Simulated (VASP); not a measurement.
# CoO (Fm-3m) in VASP: a series of runs, part 2 of 2

VASP 6.6.1. Earlier steps stand in the parts before.

## (3) Relaxation of cell and atoms, PBEsol, collinear spin, ferromagnetic start

This run uses another cell than the first one, of 9.58 Å³/atom.

The input, INCAR:

```
PREC = Accurate ; ENCUT = 600
EDIFF = 1E-7 ; ISMEAR = 0
SIGMA = 0.1 ; LREAL = F
LASPH = T ; NELM = 150
ALGO = Normal ; ISIF = 3
LWAVE = F ; LCHARG = F
ISPIN = 2 ; MAGMOM = 2.74 0.35
LORBIT = 11 ; LMAXMIX = 4
GGA = PS ; IBRION = 2
NSW = 70 ; EDIFFG = -0.005
```

The input, KPOINTS:

```
Automatic mesh
0
Gamma
  16 16 16
```

The input, POSCAR:

```
CoO
1.0
    0.0000000000      2.1241565611      2.1241565611
    2.1241565611      0.0000000000      2.1241565611
    2.1241565611      2.1241565611      0.0000000000
Co O
1 1
Direct
    0.0000000000      0.0000000000      0.0000000000
    0.5000000000      0.5000000000      0.5000000000
```

Potentials or basis: VASP PAW PBE potentials, release 64 (Co, O).

Command:

```bash
cat potpaw_PBE.64/Co/POTCAR potpaw_PBE.64/O/POTCAR > POTCAR
mpirun -np 1 vasp_std > vasp.out
```

OUTCAR:

```text
PREC = Accurate
   ENCUT = 600
   EDIFF = 1E-7
   ISMEAR = 0
   LREAL = F
   LASPH = T
   NELM = 150
   ISIF = 3
   ISPIN = 2
   LORBIT = 11
   GGA = PS
   IBRION = 2
   NSW = 70
   EDIFFG = -0.005

 ion  position               nearest neighbor table
   1  0.000  0.000  0.000-   2 2.12   2 2.12   2 2.12   2 2.12   2 2.12   2 2.12
   2  0.500  0.500  0.500-   1 2.12   1 2.12   1 2.12   1 2.12   1 2.12   1 2.12

  LATTYP: Found a face centered cubic cell.
 ALAT       =     4.2483131222

  Lattice vectors:

 A1 = (   0.0000000000,   2.1241565611,   2.1241565611)
 A2 = (   2.1241565611,   0.0000000000,   2.1241565611)
 A3 = (   2.1241565611,   2.1241565611,   0.0000000000)

Analysis of symmetry for initial positions (statically):
=====================================================================
 Subroutine PRICEL returns:
 Original cell was already a primitive cell.

 Routine SETGRP: Setting up the symmetry group for a
 face centered cubic supercell.

 Subroutine GETGRP returns: Found 48 space group operations
 (whereof 48 operations were pure point group operations)
 out of a pool of 48 trial point group operations.

The static configuration has the point symmetry O_h .

Analysis of symmetry for dynamics (positions and initial velocities):
=====================================================================
 Subroutine PRICEL returns:
 Original cell was already a primitive cell.

 Routine SETGRP: Setting up the symmetry group for a
 face centered cubic supercell.

 Subroutine GETGRP returns: Found 48 space group operations
 (whereof 48 operations were pure point group operations)
 out of a pool of 48 trial point group operations.

The dynamic configuration has the point symmetry O_h .

Analysis of structural, dynamic, and magnetic symmetry:
=====================================================================
 Subroutine PRICEL returns:
 Original cell was already a primitive cell.

 Routine SETGRP: Setting up the symmetry group for a
 face centered cubic supercell.

 Subroutine GETGRP returns: Found 48 space group operations
 (whereof 48 operations were pure point group operations)
 out of a pool of 48 trial point group operations.

The overall configuration has the point symmetry O_h .

 Subroutine INISYM returns: Found 48 space group operations
 (whereof 48 operations are pure point group operations),
 and found     1 'primitive' translations

----------------------------------------------------------------------------------------

                                     Primitive cell

  volume of cell :      19.1686

  direct lattice vectors                    reciprocal lattice vectors
     0.000000000  2.124156561  2.124156561    -0.235387546  0.235387546  0.235387546
     2.124156561  0.000000000  2.124156561     0.235387546 -0.235387546  0.235387546
     2.124156561  2.124156561  0.000000000     0.235387546  0.235387546 -0.235387546

  length of vectors
     3.004011017  3.004011017  3.004011017     0.407703189  0.407703189  0.407703189

  position of ions in fractional coordinates (direct lattice)
     0.000000000  0.000000000  0.000000000
     0.500000000  0.500000000  0.500000000

  ion indices of the primitive-cell ions
   primitive index   ion index
                 1           1
[... 73 lines left out ...]
   EDIFF  = 0.1E-06   stopping-criterion for ELM
   LREAL  =      F    real-space projection
   EDIFFG = -.5E-02   stopping-criterion for IOM
   NSW    =     70    number of steps for IOM
   IBRION =      2    ionic relax: 0-MD 1-quasi-New 2-CG
   NFREE  =      1    steps in history (QN), initial steepest desc. (CG)
   ISIF   =      3    stress and relaxation
   ISYM   =      2    0-nonsym 1-usesym 2-fastsym
   POTIM  = 0.5000    time-step for ionic-motion
   TEBEG  =    0.0;   TEEND  =   0.0 temperature during run
   PSTRESS=    0.0 pullay stress
   NELECT =      15.0000    total number of electrons
   NUPDOWN=      -1.0000    fix difference up-down
   EMIN   =  10.00;   EMAX   =-10.00  energy-range for DOS
   EFERMI =   0.00;   METHOD = LEGACY
   ISMEAR =     0;   SIGMA  =   0.10  broadening in eV -4-tet -1-fermi 0-gaus
   EFERMI_NEDOS =   21; number of points for ismear=-14 and -15
   IALGO  =     38    algorithm
   IMIX   =      4    mixing-type and parameters
     AMIX     =   0.40;   BMIX     =  1.00
     AMIX_MAG =   1.60;   BMIX_MAG =  1.00
  volume/ion in A,a.u.               =       9.58        64.68
  Fermi-wavevector in a.u.,A,eV,Ry     =   1.508604  2.850849 30.965329  2.275888
  Thomas-Fermi vector in A             =   2.619037
   LORBIT       =     11    0 simple, 1 ext, 2 COOP (PROOUT), +10 PAW based schemes
   GGA     = PS    functional components
   LHFCALC =     F    Hartree Fock is set to
   AEXX    =    0.0000 exact exchange contribution
   IVDW    =     0    specifies the selected vdW correction
   LEPSILON=     F    determine dielectric tensor
   LRPA    =     F    only Hartree local field effects (RPA)
 conjugate gradient relaxation of ions
 spin polarized calculation
 Gauss-broadening in eV      SIGMA  =   0.10
  energy-cutoff  :      600.00
  volume of cell :       19.17
 maximum number of plane-waves:       653
   NGX = 11   NGY = 11   NGZ = 11

--------------------------------------- Ionic step        1  -------------------------------------------

 number of electron      15.0000006 magnetization       2.9370990

 Free energy of the ion-electron system (eV)
  ---------------------------------------------------
  ext. energy  EPLUGINS =         0.00000000
  ---------------------------------------------------
  free energy    TOTEN  =       -13.96568348 eV

  energy without entropy =      -13.94573031  energy(sigma->0) =      -13.95570689

------------------------ aborting loop because EDIFF is reached ----------------------------------------

  FORCE on cell =-STRESS in cart. coord.  units (eV):
  Direction    XX          YY          ZZ          XY          YZ          ZX
  --------------------------------------------------------------------------------------
  -------------------------------------------------------------------------------------
  Total       -1.1731876     -1.1731876     -1.1731876      0.0000000      0.0000000      0.0000000
  in kB      -98.0592345    -98.0592345    -98.0592345      0.0000000      0.0000000      0.0000000
  external PRESSURE =     -98.0592345 kB  Pullay stress =       0.0000000 kB
[... 95 lines left out ...]
--------------------------------------- Ionic step        4  -------------------------------------------

 number of electron      14.9999999 magnetization       2.6554720

 Free energy of the ion-electron system (eV)
  ---------------------------------------------------
  ext. energy  EPLUGINS =         0.00000000
  ---------------------------------------------------
  free energy    TOTEN  =       -14.00394858 eV

  energy without entropy =      -13.98347294  energy(sigma->0) =      -13.99371076

 E-fermi :   8.9039     XC(G=0): -13.0929

 val. band max:        8.9028202415   @ k =  -0.2500   0.2500   0.0625
 cond. band min:       8.9042811227   @ k =   0.4375   0.3125   0.1250
 fundamental gap:      0.0014608813
 Fermi energy:         8.9039104869

 spin component 1

 k-point     1 :       0.0000    0.0000    0.0000
  band No.  band energies     occupation
      1     -12.0601      1.00000
      2       5.3179      1.00000
      3       5.3179      1.00000
      4       5.3179      1.00000
      5       5.6874      1.00000
      6       5.6874      1.00000
      7       5.7695      1.00000
      8       5.7695      1.00000
      9       5.7695      1.00000
     10      10.1557      0.00000
     11      25.6889      0.00000
     12      27.4259      0.00000
     13      27.4259      0.00000
[... 356 lines left out ...]
      2       4.1946      1.00000
      3       4.3349      1.00000
      4       4.8117      1.00000
      5       5.8222      1.00000
      6       5.8255      1.00000
      7       6.1745      1.00000
      8       6.2850      1.00000
      9       6.7831      1.00000
     10      10.8702      0.00000
     11      24.0659      0.00000
     12      26.4272      0.00000
     13      27.5712      0.00000

 [... further k-points ...]

 spin component 2

 k-point     1 :       0.0000    0.0000    0.0000
  band No.  band energies     occupation
      1     -11.6141      1.00000
      2       5.8246      1.00000
      3       5.8246      1.00000
      4       5.8246      1.00000
      5       7.6135      1.00000
      6       7.6135      1.00000
      7       7.6136      1.00000
      8       8.6128      0.99998
      9       8.6129      0.99998
     10      10.6575      0.00000
     11      25.6531      0.00000
     12      27.9597      0.00000
     13      27.9597      0.00000
[... 397 lines left out ...]
  FREE ENERGIE OF THE ION-ELECTRON SYSTEM (eV)
  ---------------------------------------------------
  free  energy   TOTEN  =       -14.0039485810 eV

  energy  without entropy=      -13.9834729381  energy(sigma->0) =      -13.99371076

 reached required accuracy - stopping structural energy minimisation

 total charge

# of ion       s       p       d       tot
------------------------------------------
    1        0.317   0.411   7.222   7.950
    2        1.549   3.428   0.000   4.977
--------------------------------------------------
tot          1.866   3.840   7.222  12.927

 magnetization (x)

# of ion       s       p       d       tot
------------------------------------------
    1        0.021   0.019   2.318   2.358
    2        0.031   0.223   0.000   0.253
--------------------------------------------------
tot          0.051   0.242   2.318   2.611
```

OSZICAR:

```text
N       E                     dE             d eps       ncg     rms          rms(c)
DAV:   1     0.901701685381E+02    0.90170E+02   -0.79279E+03  7633   0.150E+03
DAV:   2    -0.100150593234E+02   -0.10019E+03   -0.87614E+02  8206   0.286E+02
[... 42 lines left out ...]
DAV:   1    -0.140041237585E+02   -0.17866E-03   -0.33465E-03  8225   0.932E-01    0.105E-01
DAV:   2    -0.140039645806E+02    0.15918E-03   -0.41488E-04  8880   0.356E-01    0.513E-02
DAV:   3    -0.140039546012E+02    0.99795E-05   -0.61611E-05 10240   0.156E-01    0.448E-02
DAV:   4    -0.140039501086E+02    0.44926E-05   -0.11652E-05 10932   0.803E-02    0.107E-02
DAV:   5    -0.140039485298E+02    0.15788E-05   -0.31441E-06 10717   0.235E-02    0.539E-03
DAV:   6    -0.140039485810E+02   -0.51122E-07   -0.21685E-07  6745   0.794E-03
   4 F= -.14003949E+02 E0= -.13993711E+02  d E =-.382651E-01  mag=     2.6554
```

It took 2.3 min on 1 thread of Intel Xeon 8481C, shared host; peak memory 0.22 GiB.

What came out:

```
Free energy                                           : -14.0039 eV
Relaxed volume                                        : 8.97 Å³/atom
Relaxed cell                                          : a = 2.939 Å, b = 2.939 Å, c = 2.939 Å, α = 60.00°, β = 60.00°, γ = 60.00°
Space group after relaxing (to 0.1 Å)                 : Fm-3m (No. 225)
Energy gained by relaxing                             : 19.1 meV/atom
Ionic steps                                           : 4
Pressure after relaxing                               : 0.1 GPa
Net moment                                            : 2.66 μB per cell
Site moments                                          : Co +2.36; O +0.25 μB
Valence electrons inside the program's atomic spheres : Co 7.95; O 4.98
```

Step by step:
| step | energy change (eV) | largest force (eV/Å) | pressure (GPa) | volume (Å³) |
| --- | --- | --- | --- | --- |
| 1 | 0.0000 | 0.0000 | -9.81 | 19.17 |
| 2 | -0.0339 | 0.0000 | 3.87 | 17.59 |
| 3 | -0.0383 | 0.0000 | -0.12 | 17.97 |
| 4 | -0.0383 | 0.0000 | 0.07 | 17.95 |

Final structure:
```xyz
2
Lattice="0.0000 2.0781 2.0781 2.0781 0.0000 2.0781 2.0781 2.0781 0.0000" Properties=species:S:1:pos:R:3 pbc="T T T"
Co    0.0000    0.0000    0.0000
O     2.0781    2.0781    2.0781
```

Levels at points of the mesh, in eV from the Fermi level:
Spin up:
| k point | band 7 | band 8 | band 9 | band 10 | band 11 | band 12 |
| --- | --- | --- | --- | --- | --- | --- |
| (0.00, 0.00, 0.00) | -3.13 | -3.13 | -3.13 | 1.25 | 16.78 | 18.52 |
| (0.50, 0.00, 0.00) | -1.70 | 0.33 | 0.33 | 5.01 | 9.88 | 13.73 |
| (0.50, 0.50, 0.00) | -2.14 | -1.94 | -1.94 | 6.22 | 10.08 | 11.84 |
Spin down:
```csv
k point,band 4,band 5,band 6,band 7,band 8,band 9
"(0.00, 0.00, 0.00)",-3.08,-1.29,-1.29,-1.29,-0.29,-0.29
"(0.50, 0.00, 0.00)",-5.35,-0.17,-0.17,0.16,2.67,2.67
"(0.50, 0.50, 0.00)",-4.43,-2.61,0.14,0.14,0.24,0.86
```

Caveat: the PAW data sets were made with another functional, which shifts forces and pressure a little; a cell with one magnetic atom can't hold antiferromagnetic order, which such compounds often take; semilocal functionals often make such compounds metallic where correlation or magnetic order opens a gap, which also shifts bond lengths. With open d or f shells a metallic result of PBEsol can be an artefact of self-interaction; +U or a hybrid may open a gap.
